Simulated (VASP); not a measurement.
Here is a VASP 6.6.1 calculation.

POSCAR

```
LaAl3N4
1.0
    3.2683613935      0.0000000000      0.0000000000
   -1.6341806967      2.8304839956      0.0000000000
    0.0000000000      0.0000000000     10.9619252780
Al La N
3 1 4
Direct
    0.3333333333      0.6666666667      0.0313494816
    0.3333333333      0.6666666667      0.4691078827
    0.6666666667      0.3333333333      0.2500976779
    0.6666666667      0.3333333333      0.7480863051
    0.3333333333      0.6666666667      0.2048145101
    0.3333333333      0.6666666667      0.6411905580
    0.6666666667      0.3333333333      0.4239168831
    0.6666666667      0.3333333333      0.9814367013
```

The input INCAR.step1:

```
SYSTEM = LaAl3N4
ALGO     = Normal         ! electronic algorithm
EDIFF    = 1E-5           ! SCF threshold, eV
ENCUT    = 520            ! plane-wave cutoff, eV
GGA      = PE             ! functional
ISIF     = 2              ! what is computed and relaxed
ISMEAR   = 0              ! smearing method
KPAR     = 2            
LASPH    = .True.         ! aspherical terms in the spheres
LCHARG   = .False.        ! write CHGCAR
LREAL    = .False.        ! projectors in reciprocal space
LWAVE    = .True.         ! write WAVECAR
NBANDS   = 30             ! bands
NELM     = 100            ! most SCF steps
PREC     = Accurate       ! precision mode
SIGMA    = 0.01           ! smearing width, eV
```

File INCAR.step2:

```
SYSTEM = LaAl3N4
AEXX     = 0.25           ! exact-exchange fraction
ALGO     = Normal         ! electronic algorithm
EDIFF    = 1E-7           ! SCF threshold, eV
ENCUT    = 520            ! plane-wave cutoff, eV
GGA      = PE             ! functional
ISIF     = 2              ! what is computed and relaxed
ISMEAR   = 0              ! smearing method
ISTART   = 1            
KPAR     = 2            
LASPH    = .True.         ! aspherical terms in the spheres
LCHARG   = .False.        ! write CHGCAR
LHFCALC  = .True.         ! exact exchange
LREAL    = .False.        ! projectors in reciprocal space
LWAVE    = .False.        ! write WAVECAR
NBANDS   = 30             ! bands
NELM     = 100            ! most SCF steps
PREC     = Accurate       ! precision mode
PRECFOCK = Fast         
SIGMA    = 0.01           ! smearing width, eV
```

The input KPOINTS:

```
k-points
0
Gamma
  6 6 2
  0 0 0
```

Potentials or basis: VASP PAW PBE potentials, release 64 (Al, La, N).

The run is started by

```sh
$ cat potpaw_PBE.64/Al/POTCAR potpaw_PBE.64/La/POTCAR potpaw_PBE.64/N/POTCAR > POTCAR
$ cp INCAR.step1 INCAR
$ mpirun -np 2 vasp_std > vasp.out
$ cp INCAR.step2 INCAR
$ mpirun -np 2 vasp_std > vasp.out
```

Q: What does it give for the band gap on the k mesh?

A: 2.79 eV (least direct gap 3.88 eV).

Q: What does it give for the pressure?

A: -0.8 GPa.

Q: What does it give for the largest force?

A: 0.389 eV/Å.

Forces in eV/Å, atoms in the order of the input:
```
Al   0.000  0.000  0.099
Al   0.000  0.000 -0.019
Al   0.000  0.000  0.036
La   0.000  0.000 -0.287
N    0.000  0.000 -0.046
N    0.000  0.000  0.389
N    0.000  0.000 -0.034
N    0.000  0.000 -0.139
```

Caveat: the PAW data sets were made with another functional, which shifts forces and pressure a little; spin-orbit coupling is left out, which moves the levels of the heavy elements. A k mesh can miss the band edges.

Time and hardware: the PBE0 single point behind this (8 atoms in its input) took 42 min on 2 MPI ranks of Intel Xeon Platinum 8488C (Sapphire Rapids). The host was shared with other jobs, which can slow a run.
